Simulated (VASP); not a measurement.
The system is ErSc2Sb3.

```
Er Sc Sb
1.0
     5.04633    0.00000    0.00000
    -2.52317    4.37025    0.00000
     0.00000    0.00000    8.17587
Er Sc Sb
1 2 3
Direct
  0.33333 0.66667 0.00000
  0.66667 0.33333 0.50000
  0.00000 0.00000 0.00000
  0.33333 0.66667 0.28715
  0.33333 0.66667 0.71285
  0.66667 0.33333 0.00000
```

The cell was generated, and may not be a known phase.

- Program: VASP 6.6.1
- Task: relaxation of cell and atoms
- Functional: PBE
- Potentials or basis: VASP PAW PBE potentials, release 64 (Er_3, Sc_sv, Sb), 4f in core
- Cutoff: 500 eV
- k mesh: 4 × 4 × 2
- Occupations: gaussian, width 0.2 eV
- Spin: no spin polarisation

At the start: pressure 11.1 GPa; volume 30.05 Å³/atom.

**Question.** Where does the relaxation end?

**Answer.** Over 10 steps the energy falls by 618.6 meV/atom and the volume is 33.40 Å³/atom (+11.1 %); space group P-6m2 (No. 187, to 0.1 Å) before and after.

Step by step:
```
step  energy change (eV)  largest force (eV/Å)  pressure (GPa)  volume (Å³)
   1              0.0000                8.7638           11.06       180.31
   2             -2.4640                0.5000           -3.24       235.40
   3             -3.4543                0.7012           -1.31       208.03
   4             -3.4653                0.7937           -1.10       206.81
   5             -3.4699                0.9688           -0.72       204.81
   6             -3.4705                0.9221           -0.82       205.30
   7             -3.5924                0.7924           -0.24       201.49
   8             -3.6766                0.2121            1.41       193.64
   9             -3.6822                0.3977            0.98       195.39
  10             -3.7116                0.0115           -0.09       200.41
```

Final structure:
```
CELL_PARAMETERS angstrom
5.11612 0.00000 0.00000
-2.55806 4.43069 0.00000
0.00000 0.00000 8.84113
ATOMIC_POSITIONS crystal
Er 0.33333 0.66667 0.00000
Sc 0.66667 0.33333 0.50000
Sc 0.00000 0.00000 0.00000
Sb 0.33333 0.66667 0.33450
Sb 0.33333 0.66667 0.66550
Sb 0.66667 0.33333 0.00000
```

Caveat: the k points lie up to 0.36 Å⁻¹ apart in the final cell.

Time and hardware: the PBE cell relaxation behind this (6 atoms in its input) took 18 min on one MPI rank of Intel Xeon Platinum 8259CL (Skylake/Cascade Lake). Command: `mpirun -np 1 vasp_std > vasp.out`. The host was shared with other jobs.
